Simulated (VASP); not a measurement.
Here is a VASP 6.6.1 calculation.

The input INCAR:

```
PREC     = Accurate       # precision mode
ENCUT    = 400            # plane-wave cutoff, eV
EDIFF    = 1E-6           # SCF threshold, eV
ISMEAR   = -1             # smearing method
SIGMA    = 0.02           # smearing width, eV
LREAL    = F              # projectors in reciprocal space
LASPH    = T              # aspherical terms in the spheres
NELM     = 120            # most SCF steps
ALGO     = Normal         # electronic algorithm
ISIF     = 2              # what is computed and relaxed
LWAVE    = F              # write WAVECAR
LCHARG   = F              # write CHGCAR
GGA      = CA             # functional
NBANDS   = 48             # bands
GGA_COMPAT= F
```

The input KPOINTS:

```
regular mesh
0
Gamma
  2 2 2
```

POSCAR

```
Si
1.0
    0.0000000000      5.4300000000      5.4300000000
    5.4300000000      0.0000000000      5.4300000000
    5.4300000000      5.4300000000      0.0000000000
Si
17
Direct
   -0.0224953959     -0.0324401473      0.0350736648
    0.1162246777      0.0825414365      0.1565745856
   -0.0306077348     -0.0130570902      0.5289318600
    0.0872375691      0.0839410681      0.6816022099
    0.0232688766      0.4627716390      0.0166390424
    0.0900368324      0.5994290976      0.1884714549
   -0.0383793738      0.4549355433      0.5498895028
    0.0856998158      0.6059392265      0.6638766114
    0.4888305709      0.0008931860     -0.0004696133
    0.6068968692      0.0719797422      0.2029005525
    0.4754511971     -0.0441252302      0.5816022099
    0.5932780847      0.1470165746      0.6362983425
    0.4561878453      0.4548802947      0.0782504604
    0.7238766114      0.6472099448      0.2657366483
    0.4552854512      0.5166298343      0.4873112339
    0.5855801105      0.5719889503      0.6857458564
    0.6844751381      0.6628176796      0.9240331492
```

Potentials or basis: VASP PAW LDA potentials, release 64 (Si).

Launch:

```console
$ cat potpaw_LDA.64/Si/POTCAR > POTCAR
$ mpirun -np 1 vasp_std > vasp.out
```

**Question.** Predict the band gap on the k mesh.

**Answer.** Zero (bands 34 and 35 overlap by 0.31 eV).

**Question.** Predict the pressure.

**Answer.** 0.2 GPa.

Stress tensor (GPa, compression positive):
```
-0.60  0.62 -2.43
 0.62 -0.69 -0.67
-2.43 -0.67  1.76
```

Caveat: the k points lie up to 0.50 Å⁻¹ apart.

Timing: the LDA single point behind this (17 atoms in its input) took 2.3 min on one MPI rank of Intel Xeon 8481C. The host was shared, so the time is rough.
